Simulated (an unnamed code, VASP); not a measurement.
**One calculation of H3CF, two programs**

Contents of INCAR:

```
SYSTEM = H3CF
  PREC = Accurate
  ENCUT = 520
  EDIFF = 1E-7
  ISMEAR = 0
  SIGMA = 0.1
  LREAL = .False.
  LASPH = .True.
  NELM = 100
  ALGO = Normal
  ISIF = 2
  LWAVE = .False.
  LCHARG = .False.
  LDIPOL = .True.
  IDIPOL = 3
  DIPOL = 0.5 0.5 0.710
  GGA = PE
  NBANDS = 15
```

KPOINTS

```
Automatic mesh
0
Gamma
  3 3 1
  0 0 0
```

File POSCAR:

```
H3CF
1.0
    6.0636097067      0.0000000000      0.0000000000
    0.0000000000      6.4484590508      0.0000000000
    0.0000000000      0.0000000000     26.7529533929
C F H
1 1 3
Direct
    0.7579295642      0.8768224446      0.7105338191
    0.5888735950      0.7321371405      0.7037225590
    0.7750316875      0.9087605696      0.7506423285
    0.9122446866      0.8120327397      0.6957811036
    0.7147234472      1.0197102715      0.6904292804
```

Input for the unnamed code:

```yaml
crystal:
  lattice:
    - [6.0636097067, 0.0, 0.0]
    - [0.0, 6.4484590508, 0.0]
    - [0.0, 0.0, 26.7529533929]
  atoms:
    - { symbol: C, position: [0.7579295642, 0.8768224446, 0.7105338191] }
    - { symbol: F, position: [0.588873595, 0.7321371405, 0.703722559] }
    - { symbol: H, position: [0.7750316875, 0.9087605696, 0.7506423285] }
    - { symbol: H, position: [0.9122446866, 0.8120327397, 0.6957811036] }
    - { symbol: H, position: [0.7147234472, 1.0197102715, 0.6904292804] }
basis:
  ecutwfc: 420
kpoints:
  mp_grid: { grid: [3, 3, 1] }
hamiltonian:
  xc: pbe
scf:
  occupations: { method: gaussian, width: 0.1 }
output:
  forces: true
  eigenvalues: true
  write_density: true
  volumetric_format: npy
efield:
  axis: 3
  dipole_correction: true
  ramp_width: 0.04
```

Alike in both runs: task single point; functional PBE; k mesh 3 × 3 × 1; occupations gaussian, width 0.1 eV; no spin polarisation.

|  | VASP | unnamed code |
| --- | --- | --- |
| version | VASP 6.6.1 | unnamed code |
| potentials or method | VASP PAW PBE potentials, release 64 (C, F, H) | scalar-relativistic, plane waves, PAW |
| plane-wave cutoff (eV) | 520 | 420 |
| valence electrons in the cell | 14 | 14 |

The unnamed code gave:

| Item | Value |
| --- | --- |
| gap on the k mesh at the Fermi level (eV) | 7.08 |
| rms of the force components (eV/Å) | 0.018 |

**Question.** What did VASP give for the same quantities?

**Answer.** gap on the k mesh at the Fermi level (eV): 7.07; rms of the force components (eV/Å): 0.128.

Atom by atom the forces differ by 0.115 eV/Å (rms over components). With one functional, cell and mesh, what is left measures potentials, basis and numerics.

How long it took:

- unnamed code: 2 s of wall time on 4 threads of an Intel Xeon 6975P-C (Granite Rapids), started by `dft run input.yaml --threads 4 --pin off --max-ram 12288MiB --backend cpu --events-out ev --progress --plain --runs-dir out`.

Each run was timed once on a shared host, so it is rough. A time includes anything else that the run computed. The unnamed code was a development build. These times show the scale of the cost.
